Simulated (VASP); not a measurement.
Wanted: the native input for a VASP 6.6.1 run.

* Task: relaxation of cell and atoms
* Functional: PBE
* Potentials or basis: VASP PAW PBE potentials, release 64 (Nb_sv, Cr_pv)
* Cutoff: 600 eV
* k mesh: 12 × 12 × 12
* Occupations: gaussian, width 0.1 eV
* Spin: no spin polarisation
* Dipole correction: no
* Further INCAR settings: ALGO = Fast; EDIFF = 1e-06; IBRION = 2; EDIFFG = -0.01; NSW = 100; ISIF = 3

The structure of Nb3Cr lies in POSCAR:

```
Nb3Cr
1.0
    0.0000000000      3.2188950000      3.2188950000
    3.2188950000      0.0000000000      3.2188950000
    3.2188950000      3.2188950000      0.0000000000
Nb Cr
3 1
Direct
    0.7500000000      0.7500000000      0.7500000000
    0.2500000000      0.2500000000      0.2500000000
    0.5000000000      0.5000000000      0.5000000000
    0.0000000000      0.0000000000      0.0000000000
```

One way to write it, as run:

INCAR

```
PREC     = Accurate       # precision mode
ENCUT    = 600            # plane-wave cutoff, eV
EDIFF    = 1E-6           # SCF threshold, eV
ISMEAR   = 0              # smearing method
SIGMA    = 0.1            # smearing width, eV
LREAL    = F              # projectors in reciprocal space
LASPH    = T              # aspherical terms in the spheres
NELM     = 100            # most SCF steps
ALGO     = Fast           # electronic algorithm
ISIF     = 3              # what is computed and relaxed
LWAVE    = F              # write WAVECAR
LCHARG   = F              # write CHGCAR
GGA      = PE             # functional
IBRION   = 2              # ionic algorithm
NSW      = 100            # ionic steps
EDIFFG   = -0.01          # ionic threshold
```

KPOINTS

```
regular mesh
0
Gamma
  12 12 12
```

Potentials or basis: VASP PAW PBE potentials, release 64 (Nb_sv, Cr_pv).

Launch:

```console
$ cat potpaw_PBE.64/Nb_sv/POTCAR potpaw_PBE.64/Cr_pv/POTCAR > POTCAR
$ mpirun -np 1 vasp_std > vasp.out
```

Results of the run:

```
Relaxed volume                        : 16.45 Å³/atom
Relaxed cell                          : a = 4.531 Å, b = 4.531 Å, c = 4.531 Å, α = 60.00°, β = 60.00°, γ = 60.00°
Space group after relaxing (to 0.1 Å) : Fm-3m (No. 225)
Energy gained by relaxing             : 2.7 meV/atom
Ionic steps                           : 4
Pressure after relaxing               : 0.0 GPa
Band gap on the k mesh                : zero (an odd number of electrons rules out a gap without spin polarisation)
```

Caveat: the run has no spin polarisation.

Run time: 27 min on 1 thread of Intel Xeon 8259CL (shared host), peak memory 0.33 GiB.
